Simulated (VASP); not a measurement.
**BP: single point with LDA**

BP, a slab with vacuum:

```
CELL_PARAMETERS angstrom
3.16628 0.00000 0.00000
-1.58314 2.74208 0.00000
0.00000 0.00000 18.00000
ATOMIC_POSITIONS crystal
B 0.00000 0.00000 0.60351
P 0.66667 0.33333 0.60300
```

```json
{
  "Program": "VASP 6.6.1",
  "Task": "single point",
  "Functional": "LDA",
  "Potentials or basis": "VASP PAW LDA potentials, release 64 (B, P)",
  "Cutoff": "420 eV",
  "k mesh": "12 × 12 × 1",
  "Occupations": "gaussian, width 0.04 eV",
  "Spin": "no spin polarisation",
  "Dipole correction": "yes",
  "Further INCAR settings": "ALGO = Normal; EDIFF = 1e-06; NBANDS = 11; NELMDL = -8"
}
```

| Item | Value |
| --- | --- |
| Largest force | 0.027 eV/Å |
| Band gap on the k mesh | 0.80 eV |

Forces in eV/Å, atoms in the order of the input:
```
B    0.000  0.000 -0.027
P    0.000  0.000  0.027
```

Levels at points of the mesh, in eV from the valence-band top:
| k point | band 1 | band 2 | band 3 | band 4 | band 5 | band 6 | band 7 | band 8 |
| --- | --- | --- | --- | --- | --- | --- | --- | --- |
| (0.00, 0.00, 0.00) | -13.85 | -4.37 | -1.65 | -1.65 | 3.67 | 4.74 | 4.74 | 5.05 |
| (0.50, 0.00, 0.00) | -10.95 | -8.42 | -3.70 | -1.13 | 1.37 | 2.94 | 7.83 | 8.82 |

Run time: 39 s on 1 thread of Intel Xeon 8259CL (shared host), peak memory 0.2 GiB.
